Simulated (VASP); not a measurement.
Write the native input for VASP 6.6.1 that does the following.

- Task: single point
- Functional: r2SCAN
- Potentials or basis: VASP PAW PBE potentials, release 64 (Li_sv)
- Cutoff: 830 eV
- k mesh: 8 × 8 × 8
- Occupations: fermi-dirac, width 0.1 eV
- Spin: no spin polarisation
- Dipole correction: no
- Further INCAR settings: ALGO = Normal; EDIFF = 1e-06; NBANDS = 8

Li:

```
Li
1.0
     0.00000    2.19136    2.19136
     2.19136    0.00000    2.19136
     2.19136    2.19136    0.00000
Li
1
Cartesian
  0.0000 0.0000 0.0000
```

This isn't the form of Li at room conditions, which is bcc.

One way to write it, as run:

POSCAR

```
Li
1.0
    0.0000000000      2.1913624084      2.1913624084
    2.1913624084      0.0000000000      2.1913624084
    2.1913624084      2.1913624084      0.0000000000
Li
1
Direct
    0.0000000000      0.0000000000      0.0000000000
```

INCAR.step1

```
PREC = Accurate ; ENCUT = 830
ISMEAR = -1 ; SIGMA = 0.1
LREAL = F ; LASPH = T
NELM = 120 ; NBANDS = 8
GGA = PE ; ALGO = Normal
EDIFF = 1E-5 ; LWAVE = T
LCHARG = F ; GGA_COMPAT = F
```

INCAR.step2

```
PREC = Accurate ; ENCUT = 830
EDIFF = 1E-6 ; ISMEAR = -1
SIGMA = 0.1 ; LREAL = F
LASPH = T ; NELM = 120
ALGO = Normal ; ISIF = 2
LWAVE = F ; LCHARG = T
METAGGA = R2SCAN ; LMIXTAU = T
LELF = T ; LVHAR = T
NBANDS = 8 ; ISTART = 1
GGA_COMPAT = F
```

KPOINTS

```
regular mesh
0
Gamma
  8 8 8
```

Potentials or basis: VASP PAW PBE potentials, release 64 (Li_sv).

Run with:

```sh
$ cat potpaw_PBE.64/Li_sv/POTCAR > POTCAR
$ cp INCAR.step1 INCAR
$ mpirun -np 1 vasp_std > vasp.out
$ cp INCAR.step2 INCAR
$ mpirun -np 1 vasp_std > vasp.out
```

Results of the run:

```
Pressure               : -0.1 GPa
Band gap on the k mesh : zero (an odd number of electrons rules out a gap without spin polarisation)
```

Caveat: the PAW data sets were made with another functional, which shifts forces and pressure a little.

It took 67 s on 1 thread of Intel(R) Xeon(R) Processor (Emerald Rapids), with other jobs on the host, peak memory 0.16 GiB.
